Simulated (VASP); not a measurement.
Set up this calculation in VASP 6.6.1, as the native input.

| Property | Result |
| --- | --- |
| Task | single point |
| Functional | PBE |
| Potentials or basis | VASP PAW PBE potentials, release 64 (Li_sv, H) |
| Cutoff | 520 eV |
| k mesh | 12 × 12 × 12 |
| Occupations | gaussian, width 0.02 eV |
| Spin | no spin polarisation |
| Dipole correction | no |
| Further INCAR settings | ALGO = Normal; EDIFF = 1e-06; NBANDS = 18 |

The structure of LiH lies in POSCAR:

```
LiH
1.0
    1.3587150513      0.7844545170      9.2411859016
   -1.3587150513      0.7844545170      9.2411859016
    0.0000000000     -1.5689089849      9.2411859058
Li H
4 4
Direct
    0.0000000000      0.0000000000      0.0000000000
    0.5000000000      0.5000000000      0.5000000000
    0.9143449044      0.9143449044      0.9143449044
    0.0856550956      0.0856550956      0.0856550956
    0.7928016000      0.7928016000      0.7928016000
    0.2071984000      0.2071984000      0.2071984000
    0.6238723866      0.6238723866      0.6238723866
    0.3761276134      0.3761276134      0.3761276134
```

These files were run (other wordings do the same):

INCAR

```
SYSTEM = LiH
PREC = Accurate
ENCUT = 520
EDIFF = 1E-6
ISMEAR = 0
SIGMA = 0.02
LREAL = .False.
LASPH = .True.
NELM = 100
ALGO = Normal
ISIF = 2
LWAVE = .False.
LCHARG = .False.
GGA = PE
NBANDS = 18
```

KPOINTS

```
regular mesh
0
Gamma
  12 12 12
  0 0 0
```

Potentials or basis: VASP PAW PBE potentials, release 64 (Li_sv, H).

Run with:

```sh
$ cat potpaw_PBE.64/Li_sv/POTCAR potpaw_PBE.64/H/POTCAR > POTCAR
$ mpirun -np 1 vasp_std > vasp.out
```

It gave:

The band gap on the k mesh is 3.64 eV (least direct gap 3.70 eV).

It took 40 min on 1 thread of Oxide Virtual Turin-like Processor, on a shared host, peak memory 0.67 GiB.
